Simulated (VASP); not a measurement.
# Mg15NO16 (a cell with a defect) in VASP: further runs

Mg15NO16 (a cell with a defect) is run at these levels: PBE, r2SCAN; tasks: single point.

Everything below comes from runs of VASP 6.6.1. Logs are shortened: lines on timing, memory, paths and dates and some standing lists are left out, and cuts for length are marked.

**1. The cell of the first run**

The cell holds a defect, 32 atoms: a = 7.369 Å, b = 7.369 Å, c = 7.369 Å, α = 109.47°, β = 109.47°, γ = 109.47°.

**2. Single point, PBE**

Input file INCAR:

```
  PREC = Accurate
  ENCUT = 520
  EDIFF = 1E-6
  ISMEAR = -1
  SIGMA = 0.01
  LREAL = Auto
  LASPH = True
  NELM = 120
  ALGO = Normal
  ISIF = 2
  LWAVE = False
  LCHARG = False
  GGA = PE
  NELECT = 130.0
  NBANDS = 88
  GGA_COMPAT = False
```

Input file KPOINTS:

```
Automatic mesh
0
Gamma
  1 1 1
  0.25 0.25 0.25
```

Input file POSCAR:

```
Mg15NO16
1.0
   -4.2543812303      4.2543812303      4.2543812303
    4.2543812303     -4.2543812303      4.2543812303
    4.2543812303      4.2543812303     -4.2543812303
Mg N O
15 1 16
Direct
   -0.0145567134     -0.0117005276      0.0025102073
   -0.0151969131      0.2360242044      0.7191613644
    0.0077929296      0.5043632670      0.4952710524
    0.0095646795      0.7636581200      0.2715579752
    0.2506981664     -0.0070896176      0.7419436533
    0.2531032409      0.2589593171      0.4952557020
    0.2675267640      0.7671425898      0.0025466396
    0.4925758090     -0.0108688014      0.4952636473
    0.5124741832      0.2607715724      0.2715802816
    0.5158906175      0.5187466383      0.0025229557
    0.4869729735      0.7382377465      0.7235654855
    0.7499477544      0.0011826896      0.2494586837
    0.7370769528      0.2366985822      0.0025357744
    0.7416742244      0.5019476695      0.7419468879
    0.7379271320      0.7438015338      0.4952373551
    0.2029574861      0.4542022663      0.1555198701
    0.0056372143      0.0049693435      0.5089302185
   -0.0162535206      0.2349773320      0.2454935757
    0.0468243018      0.4796662782      0.0248418872
    0.0069455412      0.7581911658      0.7634393882
    0.2498378533      0.0010383891      0.2492142978
    0.2283537735      0.2980824954      0.0247792200
    0.2516579581      0.5028976263      0.7515947987
    0.2484757453      0.7651546260      0.5119721948
    0.4953800949      0.0120128897      0.0057246213
    0.5069158525      0.2581760282      0.7634450249
    0.5139005741      0.4997094408      0.5119590593
    0.5121925773      0.7634182227      0.2454689461
    0.7503494357      0.0015914089      0.7515889107
    0.7537328989      0.2568642813      0.5089217194
    0.7498323492      0.5010454330      0.2492109053
    0.7607516477      0.7466179840      0.0056986956
```

Potentials or basis: VASP PAW PBE potentials, release 64 (Mg, N, O).

Command:

```
$ cat potpaw_PBE.64/Mg/POTCAR potpaw_PBE.64/N/POTCAR potpaw_PBE.64/O/POTCAR > POTCAR
$ mpirun -np 1 vasp_std > vasp.out
```

OUTCAR:

```text
PREC = Accurate
   ENCUT = 520
   EDIFF = 1E-6
   ISMEAR = -1
   LREAL = Auto
   LASPH = True
   NELM = 120
   ISIF = 2
   GGA = PE
   NELECT = 130.0

 ion  position               nearest neighbor table
   1  0.985  0.988  0.003-  32 2.00  18 2.09  20 2.09  21 2.12  29 2.13  22 2.30  12 2.90  14 2.93
                             6 2.97   4 2.98  13 2.99  11 3.01   7 3.04  15 3.05   5 3.16   9 3.17
   2  0.985  0.236  0.719-  17 1.97  30 1.97  22 2.14  19 2.14  23 2.14  29 2.14  16 2.63  12 2.83
                             6 2.97  15 2.97   8 2.97   3 2.97   5 3.07  14 3.07   1 3.20  10 3.20
   3  0.008  0.504  0.495-  24 2.07  18 2.11  31 2.13  23 2.14  30 2.19  20 2.23  11 2.88   4 2.91
                             5 2.94   6 2.95   2 2.97  13 2.97   9 2.98  12 3.03   7 3.05  15 3.07
   4  0.010  0.764  0.272-  24 2.03  17 2.05  32 2.12  21 2.13  31 2.13  19 2.44   5 2.83   3 2.91
                             8 2.91  10 2.98   1 2.98   6 2.98  15 2.98  12 2.99  13 3.17   7 3.17
   5  0.251  0.993  0.742-  24 1.94  17 2.09  25 2.09  20 2.13  26 2.13  22 2.60   4 2.83   7 2.93
                            13 2.93   3 2.94   8 2.94  11 2.96   2 3.07   6 3.09  15 3.09   1 3.16
   6  0.253  0.259  0.495-  27 2.07  18 2.11  21 2.13  23 2.14  17 2.19  26 2.23  11 2.88   9 2.91
                            14 2.94   3 2.95   2 2.97   1 2.97   4 2.98  12 3.03  10 3.05   8 3.07
   7  0.268  0.767  0.003-  25 2.00  28 2.09  20 2.09  21 2.12  23 2.13  19 2.30  12 2.90   5 2.93
                             8 2.97   9 2.97  10 2.99  11 3.01   1 3.04   3 3.05  14 3.16   4 3.17
   8  0.493  0.989  0.495-  24 2.07  28 2.11  21 2.13  29 2.14  30 2.19  26 2.23  11 2.88   4 2.91
                             5 2.94  15 2.95   2 2.97   7 2.97   9 2.98  12 3.03  13 3.05   6 3.07
   9  0.512  0.261  0.272-  27 2.03  30 2.05  25 2.12  31 2.13  21 2.13  22 2.44  14 2.83  15 2.91
                             6 2.91   7 2.97  13 2.97   3 2.98   8 2.98  12 2.99   1 3.17  10 3.17
  10  0.516  0.519  0.003-  32 2.00  28 2.09  26 2.09  31 2.12  23 2.13  22 2.30  12 2.90  14 2.93
                            15 2.97   4 2.98   7 2.99  11 3.01  13 3.04   6 3.05   5 3.16   9 3.17
  11  0.487  0.738  0.724-  24 2.04  27 2.04  23 2.13  29 2.13  25 2.33  32 2.33   3 2.88   8 2.88
                             6 2.88  15 2.88   5 2.96  14 2.96   7 3.01  10 3.01  13 3.01   1 3.01
  12  0.750  0.001  0.249-  28 2.01  18 2.01  32 2.17  25 2.17  30 2.18  17 2.18   2 2.83   7 2.90
                            10 2.90  13 2.90   1 2.90   9 2.99   4 2.99   6 3.03  15 3.03   8 3.03
  13  0.737  0.237  0.003-  25 2.00  18 2.09  26 2.09  31 2.12  29 2.13  19 2.30  12 2.90   5 2.93
                             3 2.97   9 2.97   1 2.99  11 3.01  10 3.04   8 3.05  14 3.16   4 3.17
  14  0.742  0.502  0.742-  27 1.94  30 2.09  32 2.09  20 2.13  26 2.13  19 2.60   9 2.83   1 2.93
                            10 2.93  15 2.94   6 2.94  11 2.96   2 3.07   3 3.09   8 3.09  13 3.16
  15  0.738  0.744  0.495-  27 2.07  28 2.11  31 2.13  29 2.14  17 2.19  20 2.23  11 2.88   9 2.91
                            14 2.94   8 2.95   2 2.97  10 2.97   4 2.98  12 3.03   1 3.05   3 3.07
  16  0.203  0.454  0.156-  22 1.35  19 1.35   2 2.63
  17  0.006  0.005  0.509-   2 1.97   4 2.05   5 2.09  12 2.18   6 2.19  15 2.19
  18  0.984  0.235  0.245-  12 2.01  13 2.09   1 2.09   3 2.11   6 2.11
  19  0.047  0.480  0.025-  16 1.35   2 2.14  13 2.30   7 2.30   4 2.44  14 2.60
  20  0.007  0.758  0.763-   1 2.09   7 2.09   5 2.13  14 2.13  15 2.23   3 2.23
  21  0.250  0.001  0.249-   7 2.12   1 2.12   8 2.13   6 2.13   4 2.13   9 2.13
  22  0.228  0.298  0.025-  16 1.35   2 2.14   1 2.30  10 2.30   9 2.44   5 2.60
  23  0.252  0.503  0.752-  10 2.13   7 2.13  11 2.13   3 2.14   6 2.14   2 2.14
  24  0.248  0.765  0.512-   5 1.94   4 2.03  11 2.04   3 2.07   8 2.07
  25  0.495  0.012  0.006-   7 2.00  13 2.00   5 2.09   9 2.12  12 2.17  11 2.33
  26  0.507  0.258  0.763-  10 2.09  13 2.09   5 2.13  14 2.13   6 2.23   8 2.23
  27  0.514  0.500  0.512-  14 1.94   9 2.03  11 2.04  15 2.07   6 2.07
  28  0.512  0.763  0.245-  12 2.01   7 2.09  10 2.09  15 2.11   8 2.11
  29  0.750  0.002  0.752-   1 2.13  13 2.13  11 2.13   8 2.14  15 2.14   2 2.14
  30  0.754  0.257  0.509-   2 1.97   9 2.05  14 2.09  12 2.18   3 2.19   8 2.19
  31  0.750  0.501  0.249-  13 2.12  10 2.12  15 2.13   3 2.13   4 2.13   9 2.13
  32  0.761  0.747  0.006-  10 2.00   1 2.00  14 2.09   4 2.12  12 2.17  11 2.33

  LATTYP: Found a body centered cubic cell.
 ALAT       =     8.5087624606

  Lattice vectors:

 A1 = (  -4.2543812303,   4.2543812303,   4.2543812303)
 A2 = (   4.2543812303,  -4.2543812303,   4.2543812303)
 A3 = (   4.2543812303,   4.2543812303,  -4.2543812303)

Analysis of symmetry for initial positions (statically):
=====================================================================
 Subroutine PRICEL returns:
 Original cell was already a primitive cell.

 Routine SETGRP: Setting up the symmetry group for a
 body centered cubic supercell.

 Subroutine GETGRP returns: Found  1 space group operations
 (whereof  1 operations were pure point group operations)
 out of a pool of 48 trial point group operations.

[... 115 lines left out ...]
     0.117525904  0.000000000  0.117525904     0.000000000  1.000000000  0.000000000
     0.117525904  0.117525904  0.000000000     0.000000000  0.000000000  1.000000000

  Length of vectors
     0.166206727  0.166206727  0.166206727

  Shift w.r.t. Gamma in fractional coordinates (k-lattice)
     0.250000000  0.250000000  0.250000000

 Subroutine IBZKPT returns following result:
 ===========================================

 Found      1 irreducible k-points:

 Following reciprocal coordinates:
            Coordinates               Weight
  0.250000  0.250000  0.250000      2.000000
   k-points           NKPTS =      1   k-points in BZ     NKDIM =      1   number of bands    NBANDS=     88
   number of dos      NEDOS =    301   number of ions     NIONS =     32
   total plane-waves  NPLWV = 175616
   dimension x,y,z NGX =    56 NGY =   56 NGZ =   56
   dimension x,y,z NGXF=   112 NGYF=  112 NGZF=  112
   ions per type =              15   1  16
   NGX,Y,Z   is equivalent  to a cutoff of  12.63, 12.63, 12.63 a.u.
   NGXF,Y,Z  is equivalent  to a cutoff of  25.27, 25.27, 25.27 a.u.
 SYSTEM =  unknown system
   PREC   = accura    normal or accurate (medium, high low for compatibility)
   ISTART =      0    job   : 0-new  1-cont  2-samecut
   ICHARG =      2    charge: 1-file 2-atom 10-const
   ISPIN  =      1    spin polarized calculation?
   LNONCOLLINEAR =      F non collinear calculations
   LSORBIT =      F    spin-orbit coupling
   LASPH  =      T    aspherical Exc in radial PAW
   ENCUT  =  520.0 eV  38.22 Ry    6.18 a.u.  13.70 13.70 13.70*2*pi/ulx,y,z
   NELM   =    120;   NELMIN=  2; NELMDL= -5     # of ELM steps
   EDIFF  = 0.1E-05   stopping-criterion for ELM
   LREAL  =      T    real-space projection
   EDIFFG = 0.1E-04   stopping-criterion for IOM
   NSW    =      0    number of steps for IOM
   IBRION =     -1    ionic relax: 0-MD 1-quasi-New 2-CG
   NFREE  =      0    steps in history (QN), initial steepest desc. (CG)
   ISIF   =      2    stress and relaxation
   ISYM   =      2    0-nonsym 1-usesym 2-fastsym
   POTIM  = 0.5000    time-step for ionic-motion
   TEBEG  =    0.0;   TEEND  =   0.0 temperature during run
   PSTRESS=    0.0 pullay stress
   NELECT =     130.0000    total number of electrons
   NUPDOWN=      -1.0000    fix difference up-down
   EMIN   =  10.00;   EMAX   =-10.00  energy-range for DOS
   EFERMI =   0.00;   METHOD = LEGACY
   ISMEAR =    -1;   SIGMA  =   0.01  broadening in eV -4-tet -1-fermi 0-gaus
   EFERMI_NEDOS =   21; number of points for ismear=-14 and -15
   IALGO  =     38    algorithm
   IMIX   =      4    mixing-type and parameters
     AMIX     =   0.40;   BMIX     =  1.00
     AMIX_MAG =   1.60;   BMIX_MAG =  1.00
  volume/ion in A,a.u.               =       9.63        64.96
  Fermi-wavevector in a.u.,A,eV,Ry     =   1.228003  2.320590 20.517479  1.507992
  Thomas-Fermi vector in A             =   2.362945
   LORBIT       =      0    0 simple, 1 ext, 2 COOP (PROOUT), +10 PAW based schemes
   GGA     = PE    functional components
   LHFCALC =     F    Hartree Fock is set to
   AEXX    =    0.0000 exact exchange contribution
   IVDW    =     0    specifies the selected vdW correction
   LEPSILON=     F    determine dielectric tensor
   LRPA    =     F    only Hartree local field effects (RPA)
 non-spin polarized calculation
  energy-cutoff  :      520.00
  volume of cell :      308.01
 maximum number of plane-waves:      8280
 NGX is ok and might be reduce to    54

 number of electron     130.0000002 magnetization

 Free energy of the ion-electron system (eV)
  ---------------------------------------------------
  ext. energy  EPLUGINS =         0.00000000
  ---------------------------------------------------
  free energy    TOTEN  =      -191.63622638 eV

  energy without entropy =     -191.63622638  energy(sigma->0) =     -191.63622638

 E-fermi :   3.1867     XC(G=0): -10.8313

 val. band max:        2.8958046398   @ k =   0.2500   0.2500   0.2500
 cond. band min:       4.6990370355   @ k =   0.2500   0.2500   0.2500
 fundamental gap:      1.8032323957
 Fermi energy:         3.1867049240

 k-point     1 :       0.2500    0.2500    0.2500
  band No.  band energies     occupation
      1     -20.9845      2.00000
      2     -17.0115      2.00000
      3     -13.6459      2.00000
      4     -13.5236      2.00000
      5     -13.5044      2.00000
      6     -13.1927      2.00000
[... 69 lines left out ...]
     76      12.2709      0.00000
     77      12.5023      0.00000
 [bands above 77 left out]

------------------------ aborting loop because EDIFF is reached ----------------------------------------

  FORCE on cell =-STRESS in cart. coord.  units (eV):
  Direction    XX          YY          ZZ          XY          YZ          ZX
  --------------------------------------------------------------------------------------
  -------------------------------------------------------------------------------------
  Total       -3.4728411     -3.4663262     -0.0475482      2.4542915     -0.0029746      0.0006076
  in kB      -18.0645143    -18.0306259     -0.2473292     12.7663728     -0.0154730      0.0031608
  external PRESSURE =     -12.1141565 kB  Pullay stress =       0.0000000 kB

 VOLUME and BASIS-vectors are now :
 -----------------------------------------------------------------------------
  energy-cutoff  :      520.00
  volume of cell :      308.01
      direct lattice vectors                 reciprocal lattice vectors
    -4.254381230  4.254381230  4.254381230     0.000000000  0.117525904  0.117525904
     4.254381230 -4.254381230  4.254381230     0.117525904  0.000000000  0.117525904
     4.254381230  4.254381230 -4.254381230     0.117525904  0.117525904  0.000000000

 POSITION                                       TOTAL-FORCE (eV/Angst)
 -----------------------------------------------------------------------------------
      0.02283     -0.00147      8.38637         0.012474      0.003279      0.007968
     -0.12600      6.24518      2.13428        -0.021310     -0.027090      0.000177
      4.21967     -0.00553      0.07184         0.005594     -0.003348      0.015572
      4.36351     -2.05289      2.13427        -0.000756      0.003385      0.001031
      6.31416     -0.00114      2.13427        -0.011403      0.004404      0.000924
      2.13192      2.08209      0.07150        -0.002111      0.004306      0.018832
[... 24 lines left out ...]
      0.00180      2.11867      4.26147        -0.003596     -0.002488     -0.001097
     -0.03589      0.08437      6.38868         0.007446      0.007451     -0.001494
 -----------------------------------------------------------------------------------
    total drift:                               -0.007482      0.000615     -0.022660

  FREE ENERGIE OF THE ION-ELECTRON SYSTEM (eV)
  ---------------------------------------------------
  free  energy   TOTEN  =      -191.6362263788 eV

  energy  without entropy=     -191.6362263788  energy(sigma->0) =     -191.63622638
```

Wall time 91 s (1 thread of Intel Xeon 8481C, shared host); peak memory 0.41 GiB.

Results:

- Free energy: -191.6362 eV
- Largest force: 0.338 eV/Å

Forces in eV/Å, atoms in the order of the input:
```
Mg   0.012  0.003  0.008
Mg  -0.021 -0.027  0.000
Mg   0.006 -0.003  0.016
Mg  -0.001  0.003  0.001
Mg  -0.011  0.004  0.001
Mg  -0.002  0.004  0.019
Mg   0.002  0.013 -0.009
Mg   0.006 -0.004 -0.014
Mg   0.006 -0.004  0.001
Mg   0.014  0.003 -0.008
Mg  -0.011 -0.006  0.001
Mg  -0.003 -0.001 -0.001
Mg   0.002  0.013  0.008
Mg   0.003 -0.013  0.000
Mg  -0.003  0.005 -0.017
N    0.240  0.238  0.001
O    0.003 -0.005  0.000
O    0.001  0.001  0.006
O    0.074 -0.321 -0.001
O    0.004  0.007  0.000
O   -0.004 -0.003 -0.002
O   -0.319  0.074  0.000
O    0.005  0.006 -0.016
O   -0.009 -0.008  0.000
O    0.007  0.007  0.000
O    0.004  0.007  0.001
O   -0.009 -0.009  0.001
O    0.002 -0.001 -0.008
O    0.002  0.007  0.016
O   -0.004  0.006 -0.001
O   -0.004 -0.002 -0.001
O    0.007  0.007 -0.001
```

Levels at points of the mesh, in eV from the Fermi level:
| k point | band 63 | band 64 | band 65 | band 66 | band 67 | band 68 |
| --- | --- | --- | --- | --- | --- | --- |
| (0.25, 0.25, 0.25) | -0.43 | -0.34 | -0.29 | 1.51 | 5.34 | 5.66 |

Caveat: the k points lie up to 1.04 Å⁻¹ apart, too coarse for converged energies, forces and pressures; the cell carries a net charge on a neutralising background, which shifts energy and pressure; the cell is charged against a uniform background, so pressure and absolute levels hang on convention.

(Continued in part 2 of 2.)
